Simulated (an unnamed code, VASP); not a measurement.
**PbO2 in VASP and in the unnamed code**

POSCAR

```
PbO2
1.0
    4.8821063837      0.0000000000      0.0000000000
    0.0000000000      4.8821063837      0.0000000000
    0.0000000000      0.0000000000      3.3380594675
Pb O
2 4
Direct
    0.0000000000      0.0000000000      0.0000000000
    0.5000000000      0.5000000000      0.5000000000
    0.3072128140      0.3072128140      0.0000000000
    0.1927871860      0.8072128140      0.5000000000
    0.8072128140      0.1927871860      0.5000000000
    0.6927871860      0.6927871860      0.0000000000
```

File INCAR.step1:

```
PREC = Accurate
ENCUT = 520
ISMEAR = -1
SIGMA = 0.02
LREAL = False
LASPH = True
NELM = 60
NBANDS = 35
GGA = PE
ALGO = Normal
EDIFF = 1E-4
LWAVE = True
LCHARG = False
```

INCAR.step2

```
PREC = Accurate
ENCUT = 520
EDIFF = 1E-6
ISMEAR = -1
SIGMA = 0.02
LREAL = False
LASPH = True
NELM = 60
ALGO = Normal
ISIF = 2
LWAVE = False
LCHARG = False
METAGGA = R2SCAN
LMIXTAU = True
NBANDS = 35
ISTART = 1
```

File KPOINTS:

```
Automatic mesh
0
Gamma
  4 4 6
```

Input for the unnamed code:

```yaml
crystal:
  lattice:
    - [4.8821063837, 0.0, 0.0]
    - [0.0, 4.8821063837, 0.0]
    - [0.0, 0.0, 3.3380594675]
  atoms:
    - { symbol: Pb, position: [0.0, 0.0, 0.0] }
    - { symbol: Pb, position: [0.5, 0.5, 0.5] }
    - { symbol: O, position: [0.307212814, 0.307212814, 0.0] }
    - { symbol: O, position: [0.192787186, 0.807212814, 0.5] }
    - { symbol: O, position: [0.807212814, 0.192787186, 0.5] }
    - { symbol: O, position: [0.692787186, 0.692787186, 0.0] }
kpoints:
  mp_grid: { grid: [4, 4, 6] }
hamiltonian:
  xc: r2scan
scf:
  occupations: { method: fermi_dirac, width: 0.02 }
  n_extra_bands: 5
output:
  forces: true
  stress: true
  eigenvalues: true
```

Alike in both runs: task single point; functional r2SCAN; k mesh 4 × 4 × 6; occupations fermi-dirac, width 0.02 eV; no spin polarisation.

|  | VASP | unnamed code |
| --- | --- | --- |
| version | VASP 6.6.1 | unnamed code |
| potentials or method | VASP PAW PBE potentials, release 64 (Pb_d, O) | plane waves, PAW |
| plane-wave cutoff (eV) | 520 | 500 |
| valence electrons in the cell | 52 | 52 |

The unnamed code gave:

- pressure (GPa): 11.0
- traceless stress, the component that is largest in VASP (GPa): 2.33
- rms of the force components (eV/Å): 0.078

Task: Estimate VASP's values.

Result: Pressure (GPa): 12.1; traceless stress, the component that is largest in VASP (GPa): 2.64; rms of the force components (eV/Å): 0.087.

VASP's potentials were made for PBE, not for r2SCAN. Atom by atom the forces differ by 0.009 eV/Å (rms over components). The functional is the same, so the differences come from potentials, cutoffs and numerics.

Spin-orbit coupling is off throughout.

Time and hardware:

|  | VASP | unnamed code |
| --- | --- | --- |
| wall time | not given | 8.4 s |
| run on | 1 core | 2 threads |
| processor | Intel Xeon 6975P-C (Granite Rapids) | Arm Neoverse N1 |
| launch command | `mpirun -np 1 vasp_std > vasp.out` | `dft run input.yaml --threads 2 --pin off --max-ram 3686MiB --backend cpu --events-out ev --progress --plain --runs-dir out` |

Each time is that of a single run on a host shared with other jobs, which can slow it. A time includes anything else that the run computed. The unnamed code was a development build. These times show the scale of the cost.
